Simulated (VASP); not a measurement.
Wanted: the native input for a VASP 6.6.1 run.

```
Task                   : single point
Functional             : PBE
Dispersion             : D3(BJ)
Potentials or basis    : VASP PAW PBE potentials, release 64 (S, Sn_d)
Cutoff                 : 400 eV
k mesh                 : 9 × 9 × 1
Occupations            : gaussian, width 0.02 eV
Spin                   : no spin polarisation
Dipole correction      : yes
Further INCAR settings : ALGO = Normal; EDIFF = 1e-06; NBANDS = 20; NELMDL = -8
```

The structure of SnS2 lies in POSCAR:

```
SnS2
1.0
    3.6650000000      0.0000000000      0.0000000000
   -1.8325000000      3.1739831049      0.0000000000
    0.0000000000      0.0000000000     31.9155374534
S Sn
2 1
Direct
    0.0000000000      0.0000000000      0.4571355553
    0.6666666667      0.3333333333      0.5428931586
    0.3333333333      0.6666666667      0.5000146772
```

These files were run (other wordings do the same):

INCAR

```
PREC = Accurate
ENCUT = 400
EDIFF = 1E-6
ISMEAR = 0
SIGMA = 0.02
LREAL = False
LASPH = True
NELM = 120
ALGO = Normal
ISIF = 2
LWAVE = False
LCHARG = False
LDIPOL = True
IDIPOL = 3
DIPOL = 0.5 0.5 0.500
GGA = PE
IVDW = 12
NBANDS = 20
GGA_COMPAT = False
NELMDL = -8
```

KPOINTS

```
Automatic mesh
0
Gamma
  9 9 1
```

Potentials or basis: VASP PAW PBE potentials, release 64 (S, Sn_d).

The run is started by

```console
$ cat potpaw_PBE.64/S/POTCAR potpaw_PBE.64/Sn_d/POTCAR > POTCAR
$ mpirun -np 1 vasp_std > vasp.out
```

It gave:

```
Largest force              : 1.324 eV/Å
Band gap on the k mesh     : 1.98 eV, indirect (least direct gap 2.14 eV)
Dispersion energy per atom : -0.237 eV
```

Caveat: spin-orbit coupling is left out, which moves the levels of the heavy elements.

Run time: 36 s on 1 thread of Intel(R) Xeon(R) 6975P-C (Granite Rapids) (shared host), peak memory 0.36 GiB.
